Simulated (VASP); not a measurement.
# Re (Fm-3m) in VASP: single point with PBEsol

Aim: the single point of Re with PBEsol.

Everything below comes from runs of VASP 6.6.1. Logs are shortened: lines on timing, memory, paths and dates and some standing lists are left out, and cuts for length are marked.

### 1 The cell of the first run

Symmetry: Fm-3m, No. 225, cubic system. Conventional cell: a = 3.881 Å, b = 3.881 Å, c = 3.881 Å, α = 90.00°, β = 90.00°, γ = 90.00°. Within 3.6 Å of Re (site symmetry m-3m) lie 12 Re at 2.74 Å.

This isn't the form of Re at room conditions, which is hcp.

### 2 Single point, PBEsol

Input file INCAR:

```
ALGO = Normal ; EDIFF = 1E-6
ENCUT = 600 ; GGA = PS
GGA_COMPAT = False ; ISIF = 2
ISMEAR = 0 ; LASPH = True
LCHARG = False ; LREAL = False
LWAVE = False ; NBANDS = 10
NELM = 120 ; PREC = Accurate
SIGMA = 0.1
```

Input file KPOINTS:

```
k-points
0
Gamma
  18 18 18
```

Input file POSCAR:

```
Re
1.0
    0.0000000000      1.9402706401      1.9402706401
    1.9402706401      0.0000000000      1.9402706401
    1.9402706401      1.9402706401      0.0000000000
Re
1
Direct
    0.0000000000      0.0000000000      0.0000000000
```

Potentials or basis: VASP PAW PBE potentials, release 64 (Re).

The run is started by

```sh
> cat potpaw_PBE.64/Re/POTCAR > POTCAR
> mpirun -np 1 vasp_std > vasp.out
```

OUTCAR:

```text
EDIFF = 1E-6
   ENCUT = 600
   GGA = PS
   ISIF = 2
   ISMEAR = 0
   LASPH = True
   LREAL = False
   NELM = 120
   PREC = Accurate

 ion  position               nearest neighbor table
   1  0.000  0.000  0.000-

  LATTYP: Found a face centered cubic cell.
 ALAT       =     3.8805412802

  Lattice vectors:

 A1 = (   0.0000000000,   1.9402706401,   1.9402706401)
 A2 = (   1.9402706401,   0.0000000000,   1.9402706401)
 A3 = (   1.9402706401,   1.9402706401,   0.0000000000)

Analysis of symmetry for initial positions (statically):
=====================================================================
 Subroutine PRICEL returns:
 Original cell was already a primitive cell.

 Routine SETGRP: Setting up the symmetry group for a
 face centered cubic supercell.

 Subroutine GETGRP returns: Found 48 space group operations
 (whereof 48 operations were pure point group operations)
 out of a pool of 48 trial point group operations.

The static configuration has the point symmetry O_h .

Analysis of symmetry for dynamics (positions and initial velocities):
=====================================================================
 Subroutine PRICEL returns:
 Original cell was already a primitive cell.

 Routine SETGRP: Setting up the symmetry group for a
 face centered cubic supercell.

 Subroutine GETGRP returns: Found 48 space group operations
 (whereof 48 operations were pure point group operations)
 out of a pool of 48 trial point group operations.

The dynamic configuration has the point symmetry O_h .

 Subroutine INISYM returns: Found 48 space group operations
 (whereof 48 operations are pure point group operations),
 and found     1 'primitive' translations

----------------------------------------------------------------------------------------

                                     Primitive cell

  volume of cell :      14.6089

  direct lattice vectors                    reciprocal lattice vectors
     0.000000000  1.940270640  1.940270640    -0.257696009  0.257696009  0.257696009
     1.940270640  0.000000000  1.940270640     0.257696009 -0.257696009  0.257696009
     1.940270640  1.940270640  0.000000000     0.257696009  0.257696009 -0.257696009

  length of vectors
     2.743957054  2.743957054  2.743957054     0.446342580  0.446342580  0.446342580

  position of ions in fractional coordinates (direct lattice)
     0.000000000  0.000000000  0.000000000

  ion indices of the primitive-cell ions
   primitive index   ion index
                 1           1

----------------------------------------------------------------------------------------

 KPOINTS: k-points

Automatic generation of k-mesh.
 Grid dimensions read from file:
 generate k-points for:   18   18   18

 Generating k-lattice:

  Cartesian coordinates                     Fractional coordinates (reciprocal lattice)
    -0.014316445  0.014316445  0.014316445     0.055555556  0.000000000  0.000000000
     0.014316445 -0.014316445  0.014316445     0.000000000  0.055555556  0.000000000
     0.014316445  0.014316445 -0.014316445     0.000000000  0.000000000  0.055555556

  Length of vectors
     0.024796810  0.024796810  0.024796810

  Shift w.r.t. Gamma in fractional coordinates (k-lattice)
     0.000000000  0.000000000  0.000000000

 Subroutine IBZKPT returns following result:
 ===========================================

 Found    195 irreducible k-points:

 Following reciprocal coordinates:
            Coordinates               Weight
  0.000000  0.000000  0.000000      1.000000
  0.055556  0.000000  0.000000      8.000000
  0.111111  0.000000  0.000000      8.000000
  0.166667  0.000000  0.000000      8.000000
  0.222222  0.000000  0.000000      8.000000
  0.277778  0.000000  0.000000      8.000000
[... 16 lines left out ...]
 -0.277778  0.055556  0.000000     24.000000
 -0.222222  0.055556  0.000000     24.000000
 [... further k-points ...]
   k-points           NKPTS =    195   k-points in BZ     NKDIM =    195   number of bands    NBANDS=     10
   number of dos      NEDOS =    301   number of ions     NIONS =      1
   total plane-waves  NPLWV =  13824
   dimension x,y,z NGX =    24 NGY =   24 NGZ =   24
   dimension x,y,z NGXF=    48 NGYF=   48 NGZF=   48
   ions per type =               1
   NGX,Y,Z   is equivalent  to a cutoff of  14.54, 14.54, 14.54 a.u.
   NGXF,Y,Z  is equivalent  to a cutoff of  29.08, 29.08, 29.08 a.u.
 SYSTEM =  unknown system
   PREC   = accura    normal or accurate (medium, high low for compatibility)
   ISTART =      0    job   : 0-new  1-cont  2-samecut
   ICHARG =      2    charge: 1-file 2-atom 10-const
   ISPIN  =      1    spin polarized calculation?
   LNONCOLLINEAR =      F non collinear calculations
   LSORBIT =      F    spin-orbit coupling
   LASPH  =      T    aspherical Exc in radial PAW
   ENCUT  =  600.0 eV  44.10 Ry    6.64 a.u.   5.48  5.48  5.48*2*pi/ulx,y,z
   NELM   =    120;   NELMIN=  2; NELMDL= -5     # of ELM steps
   EDIFF  = 0.1E-05   stopping-criterion for ELM
   LREAL  =      F    real-space projection
   EDIFFG = 0.1E-04   stopping-criterion for IOM
   NSW    =      0    number of steps for IOM
   IBRION =     -1    ionic relax: 0-MD 1-quasi-New 2-CG
   NFREE  =      0    steps in history (QN), initial steepest desc. (CG)
   ISIF   =      2    stress and relaxation
   ISYM   =      2    0-nonsym 1-usesym 2-fastsym
   POTIM  = 0.5000    time-step for ionic-motion
   TEBEG  =    0.0;   TEEND  =   0.0 temperature during run
   PSTRESS=    0.0 pullay stress
   NELECT =       7.0000    total number of electrons
   NUPDOWN=      -1.0000    fix difference up-down
   EMIN   =  10.00;   EMAX   =-10.00  energy-range for DOS
   EFERMI =   0.00;   METHOD = LEGACY
   ISMEAR =     0;   SIGMA  =   0.10  broadening in eV -4-tet -1-fermi 0-gaus
   EFERMI_NEDOS =   21; number of points for ismear=-14 and -15
   IALGO  =     38    algorithm
   IMIX   =      4    mixing-type and parameters
     AMIX     =   0.40;   BMIX     =  1.00
     AMIX_MAG =   1.60;   BMIX_MAG =  1.00
  volume/ion in A,a.u.               =      14.61        98.59
  Fermi-wavevector in a.u.,A,eV,Ry     =   1.281057  2.420847 22.328625  1.641108
  Thomas-Fermi vector in A             =   2.413449
   LORBIT       =      0    0 simple, 1 ext, 2 COOP (PROOUT), +10 PAW based schemes
   GGA     = PS    functional components
   LHFCALC =     F    Hartree Fock is set to
   AEXX    =    0.0000 exact exchange contribution
   IVDW    =     0    specifies the selected vdW correction
   LEPSILON=     F    determine dielectric tensor
   LRPA    =     F    only Hartree local field effects (RPA)
 non-spin polarized calculation
 Gauss-broadening in eV      SIGMA  =   0.10
  energy-cutoff  :      600.00
  volume of cell :       14.61
 maximum number of plane-waves:       531
 NGX is ok and might be reduce to    24

 number of electron       7.0000000 magnetization

 Free energy of the ion-electron system (eV)
  ---------------------------------------------------
  ext. energy  EPLUGINS =         0.00000000
  ---------------------------------------------------
  free energy    TOTEN  =       -13.30309901 eV

  energy without entropy =      -13.29881984  energy(sigma->0) =      -13.30095943

 E-fermi :   8.0674     XC(G=0): -13.8599

 val. band max:        8.0580820161   @ k =  -0.3889   0.4444   0.0556
 cond. band min:       8.0987638608   @ k =  -0.3333   0.2778   0.0000
 fundamental gap:      0.0406818447
 Fermi energy:         8.0673939135

 k-point     1 :       0.0000    0.0000    0.0000
  band No.  band energies     occupation
      1      -2.1382      2.00000
      2       6.1353      2.00000
      3       6.1353      2.00000
      4       6.1353      2.00000
      5       9.3589      0.00000
      6       9.3589      0.00000
      7      22.0366      0.00000
      8      27.7088      0.00000
      9      27.7088      0.00000
     10      27.7088      0.00000

 k-point     2 :       0.0556    0.0000    0.0000
  band No.  band energies     occupation
      1      -1.9927      2.00000
      2       6.0348      2.00000
      3       6.2044      2.00000
      4       6.2044      2.00000
      5       9.3021      0.00000
      6       9.3021      0.00000
      7      22.3217      0.00000
      8      26.9483      0.00000
      9      27.9754      0.00000
     10      27.9754      0.00000

 k-point     3 :       0.1111    0.0000    0.0000
  band No.  band energies     occupation
      1      -1.5723      2.00000
      2       5.7766      2.00000
      3       6.3843      2.00000
      4       6.3843      2.00000
      5       9.1752      0.00000
      6       9.1752      0.00000
      7      23.0937      0.00000
      8      25.5796      0.00000
      9      28.7501      0.00000
     10      28.7501      0.00000

 k-point     4 :       0.1667    0.0000    0.0000
  band No.  band energies     occupation
      1      -0.9308      2.00000
      2       5.4743      2.00000
      3       6.5817      2.00000
      4       6.5817      2.00000
      5       9.1108      0.00000
      6       9.1108      0.00000
      7      23.6270      0.00000
      8      24.7988      0.00000
      9      29.9652      0.00000
     10      29.9652      0.00000
[... 222 lines left out ...]
 k-point    22 :      -0.3333    0.0556    0.0000
  band No.  band energies     occupation
      1       1.1428      2.00000
      2       6.1243      2.00000
      3       6.1553      2.00000
      4       6.3223      2.00000
      5      10.2954      0.00000
      6      11.3678      0.00000
      7      20.2766      0.00000
      8      23.9288      0.00000
      9      29.7726      0.00000
     10      31.8033      0.00000

 k-point    23 :      -0.2778    0.0556    0.0000
  band No.  band energies     occupation
      1       0.8098      2.00000
      2       5.4211      2.00000
      3       6.3960      2.00000
      4       6.5529      2.00000
      5       9.5158      0.00000
      6      10.6365      0.00000
      7      21.3443      0.00000
      8      25.4562      0.00000
      9      30.9593      0.00000
     10      32.0025      0.00000

 k-point    24 :      -0.2222    0.0556    0.0000
  band No.  band energies     occupation
      1       0.1908      2.00000
      2       5.1663      2.00000
      3       6.5993      2.00000
      4       6.7353      2.00000
      5       8.9182      0.00000
      6       9.9867      0.00000
      7      22.4373      0.00000
      8      25.9784      0.00000
      9      30.7042      0.00000
     10      32.0137      0.00000

 [... further k-points ...]
[... 5 lines left out ...]
  --------------------------------------------------------------------------------------
  -------------------------------------------------------------------------------------
  Total        0.0049312      0.0049312      0.0049312     -0.0000000      0.0000000      0.0000000
  in kB        0.5408107      0.5408107      0.5408107     -0.0000000      0.0000000      0.0000000
  external PRESSURE =       0.5408107 kB  Pullay stress =       0.0000000 kB

 VOLUME and BASIS-vectors are now :
 -----------------------------------------------------------------------------
  energy-cutoff  :      600.00
  volume of cell :       14.61
      direct lattice vectors                 reciprocal lattice vectors
     0.000000000  1.940270640  1.940270640    -0.257696009  0.257696009  0.257696009
     1.940270640  0.000000000  1.940270640     0.257696009 -0.257696009  0.257696009
     1.940270640  1.940270640  0.000000000     0.257696009  0.257696009 -0.257696009

 POSITION                                       TOTAL-FORCE (eV/Angst)
 -----------------------------------------------------------------------------------
      0.00000      0.00000      0.00000        -0.000000     -0.000000     -0.000000
 -----------------------------------------------------------------------------------
    total drift:                               -0.000000      0.000000     -0.000000

  FREE ENERGIE OF THE ION-ELECTRON SYSTEM (eV)
  ---------------------------------------------------
  free  energy   TOTEN  =       -13.3030990139 eV

  energy  without entropy=      -13.2988198373  energy(sigma->0) =      -13.30095943
```

Run time: 24 s. Hardware: 1 thread of Intel Xeon 8481C, shared host; peak memory 0.17 GiB.

Results:

- Free energy: -13.3031 eV
- Pressure: 0.1 GPa
- Band gap on the k mesh: zero (an odd number of electrons rules out a gap without spin polarisation)

Caveat: the PAW data sets were made with another functional, which shifts forces and pressure a little; spin-orbit coupling is left out, which moves the levels of the heavy elements.

The gap in the log of VASP goes by the Fermi energy; the results here count the filled bands.